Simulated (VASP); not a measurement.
Wanted: the native input for a VASP 6.6.1 run.

```yaml
Task: single point
Functional: PBE
Potentials_or_basis: VASP PAW PBE potentials, release 64 (Cr_pv, O, S)
Cutoff: 520 eV
k_mesh: 12 × 12 × 1
Occupations: fermi-dirac, width 0.02 eV
Spin: no spin polarisation
Dipole_correction: yes
Further_INCAR_settings: ALGO = Normal; EDIFF = 1e-06; NBANDS = 19
```

The structure of CrSO lies in POSCAR:

```
CrSO
1.0
    2.9204807909      0.0000000000      0.0000000000
   -1.4602403954      2.5292105561      0.0000000000
    0.0000000000      0.0000000000     29.0441106616
Cr O S
1 1 1
Direct
    0.0000000000      0.0000000000      0.3175900982
    0.3333333333      0.6666666667      0.3489584052
    0.6666666667      0.3333333333      0.2630719733
```

These files were run (other wordings do the same):

INCAR

```
SYSTEM = CrSO
  PREC = Accurate
  ENCUT = 520
  EDIFF = 1E-6
  ISMEAR = -1
  SIGMA = 0.02
  LREAL = .False.
  LASPH = .True.
  NELM = 100
  ALGO = Normal
  ISIF = 2
  LWAVE = .False.
  LCHARG = .False.
  LDIPOL = .True.
  IDIPOL = 3
  DIPOL = 0.5 0.5 0.310
  GGA = PE
  NBANDS = 19
```

KPOINTS

```
Automatic mesh
0
Gamma
  12 12 1
  0 0 0
```

Potentials or basis: VASP PAW PBE potentials, release 64 (Cr_pv, O, S).

Launch:

```bash
$ cat potpaw_PBE.64/Cr_pv/POTCAR potpaw_PBE.64/O/POTCAR potpaw_PBE.64/S/POTCAR > POTCAR
$ mpirun -np 1 vasp_std > vasp.out
```

It gave:

The largest force is 0.054 eV/Å. The band gap on the k mesh is zero (bands 12 and 13 overlap by 0.08 eV).

Caveat: the run has no spin polarisation; semilocal functionals often make such compounds metallic where correlation or magnetic order opens a gap, which also shifts bond lengths.

Run time: 5.3 min on 1 thread of Oxide Virtual Turin-like Processor (shared host), peak memory 0.32 GiB.
